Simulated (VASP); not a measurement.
# BaZrO3 (Pm-3m) in VASP: notebook, part 2 of 2

VASP 6.6.1. The steps go on from the part before.

## Step 3: Single point, LDA

This run uses another cell than the first one, of 13.57 Å³/atom.

The input, INCAR:

```
PREC = Accurate ; ENCUT = 1340
EDIFF = 1E-6 ; ISMEAR = 0
SIGMA = 0.01 ; LREAL = False
LASPH = True ; NELM = 120
ALGO = Normal ; ISIF = 2
LWAVE = False ; LCHARG = False
NBANDS = 28 ; GGA_COMPAT = False
```

The input, KPOINTS:

```
regular mesh
0
Gamma
  3 3 3
```

The input, POSCAR:

```
BaZrO3
1.0
    4.0790738683      0.0000000000      0.0000000000
    0.0000000000      4.0790738683      0.0000000000
    0.0000000000      0.0000000000      4.0790738683
Ba Zr O
1 1 3
Direct
    0.0000000000      0.0000000000      0.0000000000
    0.5000000000      0.5000000000      0.5000000000
    0.0000000000      0.5000000000      0.5000000000
    0.5000000000      0.0000000000      0.5000000000
    0.5000000000      0.5000000000      0.0000000000
```

Potentials or basis: VASP PAW LDA potentials, release 64 (Ba_sv, Zr_sv, O_h).

Run with:

```
$ cat potpaw_LDA.64/Ba_sv/POTCAR potpaw_LDA.64/Zr_sv/POTCAR potpaw_LDA.64/O_h/POTCAR > POTCAR
$ mpirun -np 1 vasp_std > vasp.out
```

OUTCAR:

```text
PREC = Accurate
   ENCUT = 1340
   EDIFF = 1E-6
   ISMEAR = 0
   LREAL = False
   LASPH = True
   NELM = 120
   ISIF = 2

 ion  position               nearest neighbor table
   1  0.000  0.000  0.000-   3 2.88   4 2.88   5 2.88   3 2.88   4 2.88   3 2.88   5 2.88   3 2.88
                             4 2.88   5 2.88   4 2.88   5 2.88   2 3.53   2 3.53   2 3.53   2 3.53
   2  0.500  0.500  0.500-   3 2.04   4 2.04   5 2.04   5 2.04   4 2.04   3 2.04   1 3.53   1 3.53
                             1 3.53   1 3.53   1 3.53   1 3.53   1 3.53   1 3.53
   3  0.000  0.500  0.500-   2 2.04   2 2.04   1 2.88   1 2.88   1 2.88   1 2.88
   4  0.500  0.000  0.500-   2 2.04   2 2.04   1 2.88   1 2.88   1 2.88   1 2.88
   5  0.500  0.500  0.000-   2 2.04   2 2.04   1 2.88   1 2.88   1 2.88   1 2.88

  LATTYP: Found a simple cubic cell.
 ALAT       =     4.0790738683

  Lattice vectors:

 A1 = (   4.0790738683,   0.0000000000,   0.0000000000)
 A2 = (   0.0000000000,   4.0790738683,   0.0000000000)
 A3 = (   0.0000000000,   0.0000000000,   4.0790738683)

Analysis of symmetry for initial positions (statically):
=====================================================================
 Subroutine PRICEL returns:
 Original cell was already a primitive cell.

 Routine SETGRP: Setting up the symmetry group for a
 simple cubic supercell.

 Subroutine GETGRP returns: Found 48 space group operations
 (whereof 48 operations were pure point group operations)
 out of a pool of 48 trial point group operations.

The static configuration has the point symmetry O_h .

Analysis of symmetry for dynamics (positions and initial velocities):
=====================================================================
 Subroutine PRICEL returns:
 Original cell was already a primitive cell.

 Routine SETGRP: Setting up the symmetry group for a
 simple cubic supercell.
[... 107 lines left out ...]
   IALGO  =     38    algorithm
   IMIX   =      4    mixing-type and parameters
     AMIX     =   0.40;   BMIX     =  1.00
     AMIX_MAG =   1.60;   BMIX_MAG =  1.00
  volume/ion in A,a.u.               =      13.57        91.60
  Fermi-wavevector in a.u.,A,eV,Ry     =   1.372566  2.593774 25.632527  1.883938
  Thomas-Fermi vector in A             =   2.498162
   LORBIT       =      0    0 simple, 1 ext, 2 COOP (PROOUT), +10 PAW based schemes
   GGA     = CA    functional components
   LHFCALC =     F    Hartree Fock is set to
   AEXX    =    0.0000 exact exchange contribution
   IVDW    =     0    specifies the selected vdW correction
   LEPSILON=     F    determine dielectric tensor
   LRPA    =     F    only Hartree local field effects (RPA)
 non-spin polarized calculation
 Gauss-broadening in eV      SIGMA  =   0.01
  energy-cutoff  :     1340.00
  volume of cell :       67.87
 maximum number of plane-waves:      7583
 NGX is ok and might be reduce to    50
   NGX = 25   NGY = 25   NGZ = 25

 number of electron      40.0000001 magnetization

 Free energy of the ion-electron system (eV)
  ---------------------------------------------------
  ext. energy  EPLUGINS =         0.00000000
  ---------------------------------------------------
  free energy    TOTEN  =       -45.54656239 eV

  energy without entropy =      -45.54656239  energy(sigma->0) =      -45.54656239

 E-fermi :   4.3954     XC(G=0): -11.6474

 val. band max:        4.3451833562   @ k =   0.0000   0.0000   0.0000
 cond. band min:       7.6390069414   @ k =   0.0000   0.0000   0.0000
 fundamental gap:      3.2938235852
 Fermi energy:         4.3954041203

 k-point     1 :       0.0000    0.0000    0.0000
  band No.  band energies     occupation
      1     -41.7756      2.00000
      2     -20.4783      2.00000
      3     -20.2370      2.00000
      4     -20.2370      2.00000
      5     -20.2370      2.00000
      6     -11.7383      2.00000
[... 113 lines left out ...]
     27      13.1555      0.00000
     28      13.1555      0.00000

------------------------ aborting loop because EDIFF is reached ----------------------------------------

  FORCE on cell =-STRESS in cart. coord.  units (eV):
  Direction    XX          YY          ZZ          XY          YZ          ZX
  --------------------------------------------------------------------------------------
  -------------------------------------------------------------------------------------
  Total        4.9357187      4.9357187      4.9357187     -0.0000000     -0.0000000      0.0000000
  in kB      116.5135068    116.5135068    116.5135068     -0.0000000     -0.0000000      0.0000000
  external PRESSURE =     116.5135068 kB  Pullay stress =       0.0000000 kB

 VOLUME and BASIS-vectors are now :
 -----------------------------------------------------------------------------
  energy-cutoff  :     1340.00
  volume of cell :       67.87
      direct lattice vectors                 reciprocal lattice vectors
     4.079073868  0.000000000  0.000000000     0.245153687  0.000000000  0.000000000
     0.000000000  4.079073868  0.000000000     0.000000000  0.245153687  0.000000000
     0.000000000  0.000000000  4.079073868     0.000000000  0.000000000  0.245153687

 POSITION                                       TOTAL-FORCE (eV/Angst)
 -----------------------------------------------------------------------------------
      0.00000      0.00000      0.00000         0.000000      0.000000      0.000000
      2.03954      2.03954      2.03954         0.000000      0.000000      0.000000
      0.00000      2.03954      2.03954         0.000000      0.000000      0.000000
      2.03954      0.00000      2.03954         0.000000      0.000000      0.000000
      2.03954      2.03954      0.00000         0.000000      0.000000      0.000000
 -----------------------------------------------------------------------------------
    total drift:                                0.000000     -0.000000      0.000000

  FREE ENERGIE OF THE ION-ELECTRON SYSTEM (eV)
  ---------------------------------------------------
  free  energy   TOTEN  =       -45.5465623865 eV

  energy  without entropy=      -45.5465623865  energy(sigma->0) =      -45.54656239
```

stdout:

```text
POSCAR found type information on POSCAR BaZrO
 POSCAR found :  3 types and       5 ions
 scaLAPACK will be used
 LDA part: xc-table for (Slater(with rela. corr.)+CA(PZ))
 , standard interpolation
 POSCAR, INCAR and KPOINTS ok, starting setup
 FFT: planning ... GRIDC
 FFT: planning ... GRID_SOFT
 FFT: planning ... GRID
 WAVECAR not read
 entering main loop
```

Wall time 51 s (1 thread of AMD EPYC 7R43 (Zen 3), shared host); peak memory 0.27 GiB.

Results:

| Item | Value |
| --- | --- |
| Free energy | -45.5466 eV |
| Pressure | 11.7 GPa |
| Band gap on the k mesh | 3.29 eV |

Caveat: the k points lie up to 0.51 Å⁻¹ apart; spin-orbit coupling is left out, which moves the levels of the heavy elements; an odd mesh through Γ misses points on the zone boundary, where band edges can lie.
